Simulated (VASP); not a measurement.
Wanted: the native input for a VASP 6.6.1 run.

```yaml
Task: single point
Functional: PBEsol
Dispersion: D3(BJ)
Potentials_or_basis: VASP PAW PBE potentials, release 64 (S, Mo_sv)
Cutoff: 400 eV
k_mesh: 12 × 12 × 1
Occupations: gaussian, width 0.03 eV
Spin: no spin polarisation
Dipole_correction: yes
Further_INCAR_settings: ALGO = Normal; EDIFF = 1e-06; NBANDS = 20; NELMDL = -8
```

The structure of MoS2 lies in POSCAR:

```
MoS2
1.0
    3.1167713409      0.0000000000      0.0000000000
   -1.5583856705      2.6992031590      0.0000000000
    0.0000000000      0.0000000000     30.0399999981
S Mo
2 1
Direct
    0.6666666667      0.3333333333      0.2328852210
    0.6666666667      0.3333333333      0.3370215700
    0.3333333333      0.6666666667      0.2849533955
```

One way to write it, as run:

INCAR

```
PREC = Accurate ; ENCUT = 400
EDIFF = 1E-6 ; ISMEAR = 0
SIGMA = 0.03 ; LREAL = F
LASPH = T ; NELM = 120
ALGO = Normal ; ISIF = 2
LWAVE = F ; LCHARG = F
LDIPOL = T ; IDIPOL = 3
DIPOL = 0.5 0.5 0.285 ; GGA = PS
IVDW = 12 ; NBANDS = 20
GGA_COMPAT = F ; NELMDL = -8
```

KPOINTS

```
Automatic mesh
0
Gamma
  12 12 1
```

Potentials or basis: VASP PAW PBE potentials, release 64 (S, Mo_sv).

Launch:

```sh
$ cat potpaw_PBE.64/S/POTCAR potpaw_PBE.64/Mo_sv/POTCAR > POTCAR
$ mpirun -np 1 vasp_std > vasp.out
```

It gave:

```
Band gap on the k mesh     : 1.90 eV
Dispersion energy per atom : -0.250 eV
```

Wall time 71 s on 1 thread of Intel(R) Xeon(R) Processor (Emerald Rapids) (shared host), peak memory 0.3 GiB.
